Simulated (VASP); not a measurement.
# B16As15H (a cell with a defect) in VASP: notebook, part 2 of 3

VASP 6.6.1.

### Step 3. Single point, PBE

Input file INCAR:

```
SYSTEM = B16As15H
PREC = Accurate
ENCUT = 420
EDIFF = 1E-6
ISMEAR = 0
SIGMA = 0.01
LREAL = Auto
LASPH = .True.
NELM = 120
ALGO = Normal
ISIF = 2
LWAVE = .False.
LCHARG = .False.
GGA = PE
NBANDS = 84
GGA_COMPAT = .False.
```

Input file KPOINTS:

```
Automatic mesh
0
Gamma
  1 1 1
  0.25 0.25 0.25
```

Input file POSCAR:

```
B16As15H
1.0
   -4.8093418000      4.8093418000     -4.8093418000
    4.8093418000      4.8093418000      4.8093418000
    4.8093418000     -4.8093418000     -4.8093418000
B As H
16 15 1
Direct
    0.0026354276      0.0044732176      0.7512725275
   -0.0000030253      0.2535134629      0.5020580910
   -0.0000910817      0.5026728690      0.2496536065
    0.0203781115      0.7776585455      0.0209352185
    0.2522764466      0.0042149551      0.5019777659
    0.2515207470      0.2565505181      0.2520564974
    0.2491975829      0.5026988665      0.0004523160
    0.2499513468      0.7557707872      0.7512483855
    0.5014752405      0.0042422064      0.2528039283
    0.5015643376      0.2535012448      0.0005047999
    0.4810468653      0.5080443521      0.7513016160
    0.4988433561      0.7525909612      0.4993606164
    0.7507403006      0.0044103592      0.0031421782
    0.7507725011      0.2419901593      0.7512807582
    0.7507244203      0.5079077446      0.4815586342
    0.7507274382      0.7557120436      0.2505359885
   -0.0002136706      0.0048120818      0.0003082722
    0.0008617837      0.2509789385      0.7512620140
    0.0004022134      0.5047561070      0.5042359781
   -0.0022593624      0.7517350191      0.2478976687
    0.2508554714      0.0044022762      0.7512500068
    0.2541279147      0.2551265478      0.5016344118
    0.2506189643      0.5042766482      0.2511252101
    0.2473499486      0.7517488062     -0.0017685944
    0.5006129628      0.0008660200      0.5011287646
    0.5010652867      0.2550838668      0.2545669928
    0.5037232993      0.5047069507      0.0008816040
    0.5016821225      0.7557805453      0.7512633923
    0.7507399342      0.0043699468      0.2514043617
    0.7507404060      0.2509671193      0.0013732987
    0.7507557615      0.7557349719      0.5022890238
    0.7506038416      0.3834803507      0.7513854224
```

Potentials or basis: VASP PAW PBE potentials, release 64 (B, As, H).

Started as:

```console
cat potpaw_PBE.64/B/POTCAR potpaw_PBE.64/As/POTCAR potpaw_PBE.64/H/POTCAR > POTCAR
mpirun -np 1 vasp_std > vasp.out
```

OUTCAR:

```text
SYSTEM = B16As15H
   PREC = Accurate
   ENCUT = 420
   EDIFF = 1E-6
   ISMEAR = 0
   LREAL = Auto
   LASPH = .True.
   NELM = 120
   ISIF = 2
   GGA = PE

 ion  position               nearest neighbor table
   1  0.003  0.004  0.751-  18 2.06  21 2.07  31 2.08  17 2.08
   2  1.000  0.254  0.502-  29 2.08  18 2.08  19 2.09  22 2.11
   3  1.000  0.503  0.250-  23 2.08  30 2.08  20 2.09  19 2.11
   4  0.020  0.778  0.021-  17 2.01  20 2.03  24 2.03
   5  0.252  0.004  0.502-  21 2.08  25 2.08  22 2.09  20 2.11
   6  0.252  0.257  0.252-  23 2.07  22 2.08  26 2.08  17 2.10
   7  0.249  0.503  0.000-  23 2.08  18 2.08  24 2.09  27 2.11
[... 337 lines left out ...]
  Total        2.0348852      2.0291638      2.0125863      2.8701657      2.8623715      2.8571141
  in kB        7.3271244      7.3065232      7.2468318     10.3347657     10.3067005     10.2877699
  external PRESSURE =       7.2934931 kB  Pullay stress =       0.0000000 kB

 VOLUME and BASIS-vectors are now :
 -----------------------------------------------------------------------------
  energy-cutoff  :      420.00
  volume of cell :      444.96
      direct lattice vectors                 reciprocal lattice vectors
    -4.809341800  4.809341800 -4.809341800     0.000000000  0.103964330 -0.103964330
     4.809341800  4.809341800  4.809341800     0.103964330  0.103964330  0.000000000
     4.809341800 -4.809341800 -4.809341800     0.103964330  0.000000000 -0.103964330

 POSITION                                       TOTAL-FORCE (eV/Angst)
 -----------------------------------------------------------------------------------
      3.62196     -3.57894     -3.60429         0.000852     -0.010941      0.000381
     -1.17553      3.61399     -6.00466        -0.000713      0.007785     -0.003443
     -1.19071      6.02576     -3.59205         0.009410     -0.000925     -0.003431
      3.74271      3.73735      3.54134        -0.023189     -0.018193      0.015080
      1.22117     -1.18063     -3.60720         0.001569      0.002319      0.008327
      1.23642      1.23126     -1.18804        -0.004528     -0.002175      0.004076
[... 24 lines left out ...]
      2.43963      4.82955     -2.39173         0.004824      0.001083      0.006299
      1.84805      1.84053     -5.37929         0.029048      0.035298      0.031265
 -----------------------------------------------------------------------------------
    total drift:                               -0.030101     -0.025615     -0.030656

  FREE ENERGIE OF THE ION-ELECTRON SYSTEM (eV)
  ---------------------------------------------------
  free  energy   TOTEN  =      -175.5778538488 eV

  energy  without entropy=     -175.5778538488  energy(sigma->0) =     -175.57785385
```

OSZICAR:

```text
N       E                     dE             d eps       ncg     rms          rms(c)
DAV:   1     0.380217131337E+03    0.38022E+03   -0.45281E+04   168   0.107E+03
DAV:   2    -0.147122378776E+03   -0.52734E+03   -0.50263E+03   204   0.196E+02
DAV:   3    -0.184698998186E+03   -0.37577E+02   -0.36953E+02   208   0.499E+01
DAV:   4    -0.185416810222E+03   -0.71781E+00   -0.71388E+00   200   0.704E+00
DAV:   5    -0.185436602613E+03   -0.19792E-01   -0.19774E-01   208   0.106E+00    0.192E+01
DAV:   6    -0.176645968158E+03    0.87906E+01   -0.19333E+01   192   0.104E+01    0.981E+00
DAV:   7    -0.175657184758E+03    0.98878E+00   -0.45266E+00   208   0.515E+00    0.344E+00
DAV:   8    -0.175568067661E+03    0.89117E-01   -0.44814E-01   200   0.183E+00    0.897E-01
DAV:   9    -0.175574385288E+03   -0.63176E-02   -0.34663E-02   200   0.536E-01    0.282E-01
DAV:  10    -0.175577167815E+03   -0.27825E-02   -0.49737E-03   200   0.191E-01    0.111E-01
DAV:  11    -0.175577756190E+03   -0.58837E-03   -0.97896E-04   192   0.939E-02    0.363E-02
DAV:  12    -0.175577828656E+03   -0.72466E-04   -0.16754E-04   208   0.347E-02    0.200E-02
DAV:  13    -0.175577843916E+03   -0.15260E-04   -0.17416E-05   200   0.139E-02    0.914E-03
DAV:  14    -0.175577853658E+03   -0.97422E-05   -0.18396E-05   192   0.135E-02    0.195E-03
DAV:  15    -0.175577853849E+03   -0.19085E-06   -0.64095E-07   120   0.267E-03
   1 F= -.17557785E+03 E0= -.17557785E+03  d E =-.760111E-29
```

stdout:

```text
POSCAR found type information on POSCAR B AsH
 POSCAR found :  3 types and      32 ions
 scaLAPACK will be used
 LDA part: xc-table for (Slater+PW92), standard interpolation
 POSCAR, INCAR and KPOINTS ok, starting setup
 FFT: planning ... GRIDC
 FFT: planning ... GRID_SOFT
 FFT: planning ... GRID
 WAVECAR not read
 entering main loop
```

Wall time 81 s (1 thread of Intel Xeon (Emerald Rapids), shared host); peak memory 0.41 GiB.

What came out:

```
Free energy            : -175.5779 eV
Pressure               : 0.7 GPa
Largest force          : 0.055 eV/Å
Band gap on the k mesh : 1.05 eV
```

Forces on the atoms (eV/Å):
```
B    0.001 -0.011  0.000
B   -0.001  0.008 -0.003
B    0.009 -0.001 -0.003
B   -0.023 -0.018  0.015
B    0.002  0.002  0.008
B   -0.005 -0.002  0.004
B   -0.002  0.008  0.002
B   -0.003  0.002 -0.003
B   -0.001 -0.001  0.010
B    0.007 -0.002  0.000
B   -0.026  0.014 -0.020
B    0.000 -0.001 -0.013
B   -0.004  0.003  0.003
B   -0.018 -0.025 -0.016
B    0.019 -0.017 -0.019
B    0.002  0.000 -0.001
As   0.003  0.007  0.007
As   0.017  0.018  0.000
As  -0.016 -0.002 -0.005
As   0.003 -0.010 -0.008
As  -0.002  0.000  0.002
As  -0.011 -0.011  0.006
As  -0.001 -0.004  0.003
As  -0.010  0.003 -0.013
As   0.019  0.012  0.001
As  -0.013 -0.011  0.003
As   0.005 -0.006 -0.007
As   0.002  0.009  0.009
As  -0.003 -0.004  0.003
As   0.017  0.006 -0.003
As   0.005  0.001  0.006
H    0.029  0.035  0.031
```

Stress tensor (GPa, compression positive):
```
0.73 1.03 1.03
1.03 0.73 1.03
1.03 1.03 0.72
```

Caveat: the k points lie up to 0.92 Å⁻¹ apart, too coarse for converged energies, forces and pressures.

### Step 4. Single point, PBE

Input file INCAR:

```
SYSTEM = B16As15H
PREC = Accurate ; ENCUT = 420
EDIFF = 1E-6 ; ISMEAR = -1
SIGMA = 0.01 ; LREAL = Auto
LASPH = .True. ; NELM = 120
ALGO = Normal ; ISIF = 2
LWAVE = .False. ; LCHARG = .True.
GGA = PE ; LELF = .True.
LVHAR = .True. ; NBANDS = 84
GGA_COMPAT = .False.
```

Input file KPOINTS:

```
Automatic mesh
0
Gamma
  1 1 1
  0 0 0
```

POSCAR, as its differences from that of step 3:

```diff
@@ -2,5 +2,5 @@
 1.0
-   -4.8093418000      4.8093418000     -4.8093418000
-    4.8093418000      4.8093418000      4.8093418000
-    4.8093418000     -4.8093418000     -4.8093418000
+   -4.8093417967      4.8093417967     -4.8093417967
+    4.8093417967      4.8093417967      4.8093417967
+    4.8093417967     -4.8093417967     -4.8093417967
 B As H
```

Potentials or basis: VASP PAW PBE potentials, release 64 (B, As, H).

Started as:

```console
cat potpaw_PBE.64/B/POTCAR potpaw_PBE.64/As/POTCAR potpaw_PBE.64/H/POTCAR > POTCAR
mpirun -np 1 vasp_gam > vasp.out
```

OUTCAR:

```text
SYSTEM = B16As15H
   PREC = Accurate
   ENCUT = 420
   EDIFF = 1E-6
   ISMEAR = -1
   LREAL = Auto
   LASPH = .True.
   NELM = 120
   ISIF = 2
   GGA = PE

 ion  position               nearest neighbor table
   1  0.003  0.004  0.751-  18 2.06  21 2.07  31 2.08  17 2.08
   2  1.000  0.254  0.502-  29 2.08  18 2.08  19 2.09  22 2.11
   3  1.000  0.503  0.250-  23 2.08  30 2.08  20 2.09  19 2.11
   4  0.020  0.778  0.021-  17 2.01  20 2.03  24 2.03
   5  0.252  0.004  0.502-  21 2.08  25 2.08  22 2.09  20 2.11
   6  0.252  0.257  0.252-  23 2.07  22 2.08  26 2.08  17 2.10
   7  0.249  0.503  0.000-  23 2.08  18 2.08  24 2.09  27 2.11
   8  0.250  0.756  0.751-  21 2.07  24 2.08  19 2.08  28 2.10
   9  0.501  0.004  0.253-  29 2.08  25 2.08  26 2.09  24 2.11
  10  0.502  0.254  0.001-  21 2.08  30 2.08  27 2.09  26 2.11
  11  0.481  0.508  0.751-  28 2.01  27 2.03  22 2.03
  12  0.499  0.753  0.499-  25 2.06  23 2.07  31 2.08  28 2.08
  13  0.751  0.004  0.003-  30 2.06  29 2.07  28 2.08  17 2.08
  14  0.751  0.242  0.751-  32 1.18  18 2.06  30 2.06  25 2.06
  15  0.751  0.508  0.482-  31 2.01  26 2.03  19 2.03
  16  0.751  0.756  0.251-  29 2.07  20 2.08  27 2.08  31 2.10
  17  1.000  0.005  0.000-   4 2.01  13 2.08   1 2.08   6 2.10
  18  0.001  0.251  0.751-   1 2.06  14 2.06   7 2.08   2 2.08
  19  0.000  0.505  0.504-  15 2.03   8 2.08   2 2.09   3 2.11
  20  0.998  0.752  0.248-   4 2.03  16 2.08   3 2.09   5 2.11
  21  0.251  0.004  0.751-   1 2.07   8 2.07   5 2.08  10 2.08
[... 8 lines left out ...]
  30  0.751  0.251  0.001-  13 2.06  14 2.06   3 2.08  10 2.08
  31  0.751  0.756  0.502-  15 2.01   1 2.08  12 2.08  16 2.10
  32  0.751  0.383  0.751-  14 1.18

  LATTYP: Found a body centered cubic cell.
 ALAT       =     9.6186835934

  Lattice vectors:

 A1 = (  -4.8093417967,   4.8093417967,  -4.8093417967)
 A2 = (   4.8093417967,   4.8093417967,   4.8093417967)
 A3 = (   4.8093417967,  -4.8093417967,  -4.8093417967)

Analysis of symmetry for initial positions (statically):
=====================================================================
 Subroutine PRICEL returns:
 Original cell was already a primitive cell.

 Routine SETGRP: Setting up the symmetry group for a
 body centered cubic supercell.

 Subroutine GETGRP returns: Found  1 space group operations
 (whereof  1 operations were pure point group operations)
 out of a pool of 48 trial point group operations.

The static configuration has the point symmetry C_1 .

Analysis of symmetry for dynamics (positions and initial velocities):
=====================================================================
 Subroutine PRICEL returns:
 Original cell was already a primitive cell.

 Routine SETGRP: Setting up the symmetry group for a
 body centered cubic supercell.

 Subroutine GETGRP returns: Found  1 space group operations
 (whereof  1 operations were pure point group operations)
 out of a pool of 48 trial point group operations.

The dynamic configuration has the point symmetry C_1 .

 Subroutine INISYM returns: Found  1 space group operations
 (whereof  1 operations are pure point group operations),
 and found     1 'primitive' translations

----------------------------------------------------------------------------------------

                                     Primitive cell

  volume of cell :     444.9558

[... 103 lines left out ...]
 Following reciprocal coordinates:
            Coordinates               Weight
  0.000000  0.000000  0.000000      1.000000
   k-points           NKPTS =      1   k-points in BZ     NKDIM =      1   number of bands    NBANDS=     84
   number of dos      NEDOS =    301   number of ions     NIONS =     32
   total plane-waves  NPLWV = 175616
   dimension x,y,z NGX =    56 NGY =   56 NGZ =   56
   dimension x,y,z NGXF=   112 NGYF=  112 NGZF=  112
   ions per type =              16  15   1
   NGX,Y,Z   is equivalent  to a cutoff of  11.18, 11.18, 11.18 a.u.
   NGXF,Y,Z  is equivalent  to a cutoff of  22.35, 22.35, 22.35 a.u.
 SYSTEM =  B16As15H
   PREC   = accura    normal or accurate (medium, high low for compatibility)
   ISTART =      0    job   : 0-new  1-cont  2-samecut
   ICHARG =      2    charge: 1-file 2-atom 10-const
   ISPIN  =      1    spin polarized calculation?
   LNONCOLLINEAR =      F non collinear calculations
   LSORBIT =      F    spin-orbit coupling
   LASPH  =      T    aspherical Exc in radial PAW
   ENCUT  =  420.0 eV  30.87 Ry    5.56 a.u.  13.92 13.92 13.92*2*pi/ulx,y,z
   NELM   =    120;   NELMIN=  2; NELMDL= -5     # of ELM steps
   EDIFF  = 0.1E-05   stopping-criterion for ELM
   LREAL  =      T    real-space projection
   EDIFFG = 0.1E-04   stopping-criterion for IOM
   NSW    =      0    number of steps for IOM
   IBRION =     -1    ionic relax: 0-MD 1-quasi-New 2-CG
   NFREE  =      0    steps in history (QN), initial steepest desc. (CG)
   ISIF   =      2    stress and relaxation
   ISYM   =      2    0-nonsym 1-usesym 2-fastsym
   POTIM  = 0.5000    time-step for ionic-motion
   TEBEG  =    0.0;   TEEND  =   0.0 temperature during run
   PSTRESS=    0.0 pullay stress
   NELECT =     124.0000    total number of electrons
   NUPDOWN=      -1.0000    fix difference up-down
   EMIN   =  10.00;   EMAX   =-10.00  energy-range for DOS
   EFERMI =   0.00;   METHOD = LEGACY
   ISMEAR =    -1;   SIGMA  =   0.01  broadening in eV -4-tet -1-fermi 0-gaus
   EFERMI_NEDOS =   21; number of points for ismear=-14 and -15
   IALGO  =     38    algorithm
   IMIX   =      4    mixing-type and parameters
     AMIX     =   0.40;   BMIX     =  1.00
     AMIX_MAG =   1.60;   BMIX_MAG =  1.00
  volume/ion in A,a.u.               =      13.90        93.83
  Fermi-wavevector in a.u.,A,eV,Ry     =   1.069325  2.020731 15.557665  1.143456
  Thomas-Fermi vector in A             =   2.205001
   LORBIT       =      0    0 simple, 1 ext, 2 COOP (PROOUT), +10 PAW based schemes
   GGA     = PE    functional components
   LHFCALC =     F    Hartree Fock is set to
   AEXX    =    0.0000 exact exchange contribution
   IVDW    =     0    specifies the selected vdW correction
   LEPSILON=     F    determine dielectric tensor
   LRPA    =     F    only Hartree local field effects (RPA)
 non-spin polarized calculation
  energy-cutoff  :      420.00
  volume of cell :      444.96
 maximum number of plane-waves:      4343
 NGX is ok and might be reduce to    54
   NGX = 27   NGY = 27   NGZ = 27

 number of electron     123.9999999 magnetization

 Free energy of the ion-electron system (eV)
  ---------------------------------------------------
  ext. energy  EPLUGINS =         0.00000000
  ---------------------------------------------------
  free energy    TOTEN  =      -174.04257636 eV

  energy without entropy =     -174.04257636  energy(sigma->0) =     -174.04257636

 E-fermi :   6.0021     XC(G=0): -10.2952

 val. band max:        5.7508901885   @ k =   0.0000   0.0000   0.0000
 cond. band min:       6.9034525028   @ k =   0.0000   0.0000   0.0000
 fundamental gap:      1.1525623143
 Fermi energy:         6.0021325761

 k-point     1 :       0.0000    0.0000    0.0000
  band No.  band energies     occupation
      1      -9.6777      2.00000
      2      -7.3911      2.00000
      3      -7.3901      2.00000
      4      -7.3496      2.00000
      5      -7.3489      2.00000
      6      -7.3394      2.00000
[... 66 lines left out ...]
     73       8.8118      0.00000
     74       8.8190      0.00000
 [bands above 74 left out]

------------------------ aborting loop because EDIFF is reached ----------------------------------------

  FORCE on cell =-STRESS in cart. coord.  units (eV):
  Direction    XX          YY          ZZ          XY          YZ          ZX
  --------------------------------------------------------------------------------------
  -------------------------------------------------------------------------------------
  Total        3.3995192      3.3866119      3.3731072      2.8925524      2.8819727      2.8822587
  in kB       12.2408383     12.1943622     12.1457351     10.4153747     10.3772799     10.3783097
  external PRESSURE =      12.1936452 kB  Pullay stress =       0.0000000 kB

 VOLUME and BASIS-vectors are now :
 -----------------------------------------------------------------------------
  energy-cutoff  :      420.00
  volume of cell :      444.96
      direct lattice vectors                 reciprocal lattice vectors
    -4.809341797  4.809341797 -4.809341797     0.000000000  0.103964330 -0.103964330
     4.809341797  4.809341797  4.809341797     0.103964330  0.103964330  0.000000000
     4.809341797 -4.809341797 -4.809341797     0.103964330  0.000000000 -0.103964330

 POSITION                                       TOTAL-FORCE (eV/Angst)
 -----------------------------------------------------------------------------------
      3.62196     -3.57894     -3.60429         0.057081     -0.263256      0.056565
     -1.17553      3.61399     -6.00466         0.254061      0.131066     -0.066484
     -1.19071      6.02576     -3.59205         0.132246     -0.063403      0.252022
      3.74271      3.73735      3.54134         0.162234      0.167422     -0.168338
      1.22117     -1.18063     -3.60720        -0.061231      0.257594      0.131106
      1.23642      1.23126     -1.18804        -0.043923     -0.041105      0.033937
[... 24 lines left out ...]
      2.43963      4.82955     -2.39173        -0.055659     -0.093736     -0.088704
      1.84805      1.84053     -5.37929         0.042898      0.049093      0.044887
 -----------------------------------------------------------------------------------
    total drift:                               -0.029791     -0.025304     -0.030517

  FREE ENERGIE OF THE ION-ELECTRON SYSTEM (eV)
  ---------------------------------------------------
  free  energy   TOTEN  =      -174.0425763619 eV

  energy  without entropy=     -174.0425763619  energy(sigma->0) =     -174.04257636
```

Wall time 2 min (1 thread of Intel Xeon (Emerald Rapids), shared host); peak memory 0.4 GiB.

What came out:

| Property | Result |
| --- | --- |
| Free energy | -174.0426 eV |
| Pressure | 1.2 GPa |
| Largest force | 0.515 eV/Å |
| Band gap on the k mesh | 1.15 eV |

Forces in eV/Å, atoms in the order of the input:
```
B    0.057 -0.263  0.057
B    0.254  0.131 -0.066
B    0.132 -0.063  0.252
B    0.162  0.167 -0.168
B   -0.061  0.258  0.131
B   -0.044 -0.041  0.034
B   -0.065  0.131  0.257
B   -0.042  0.032 -0.042
B    0.254 -0.064  0.133
B    0.130  0.253 -0.062
B    0.160 -0.169  0.165
B    0.056  0.055 -0.266
B   -0.257  0.058  0.058
B    0.299  0.292  0.301
B   -0.164  0.168  0.166
B    0.032 -0.040 -0.041
As  -0.091 -0.087 -0.053
As  -0.037  0.218 -0.054
As   0.061 -0.165 -0.194
As  -0.161 -0.200  0.069
As  -0.041 -0.174 -0.036
As  -0.200  0.065 -0.157
As  -0.039 -0.043 -0.171
As  -0.200 -0.160  0.064
As  -0.035 -0.042  0.202
As   0.064 -0.201 -0.160
As  -0.158  0.071 -0.196
As  -0.093 -0.051 -0.086
As  -0.176 -0.043 -0.036
As   0.217 -0.048 -0.057
As  -0.056 -0.094 -0.089
H    0.043  0.049  0.045
```

Stress tensor (GPa, compression positive):
```
1.22 1.04 1.04
1.04 1.22 1.04
1.04 1.04 1.21
```

Levels at points of the mesh, in eV from the valence-band top:
```tsv
k point	band 58	band 59	band 60	band 61	band 62	band 63	band 64	band 65	band 66	band 67
(0.00, 0.00, 0.00)	-2.07	-0.99	-0.84	-0.84	0.00	1.15	1.15	1.34	1.35	1.36
```

Caveat: the k points lie up to 0.92 Å⁻¹ apart, too coarse for converged energies, forces and pressures.

(Part 2 of 3 ends here.)
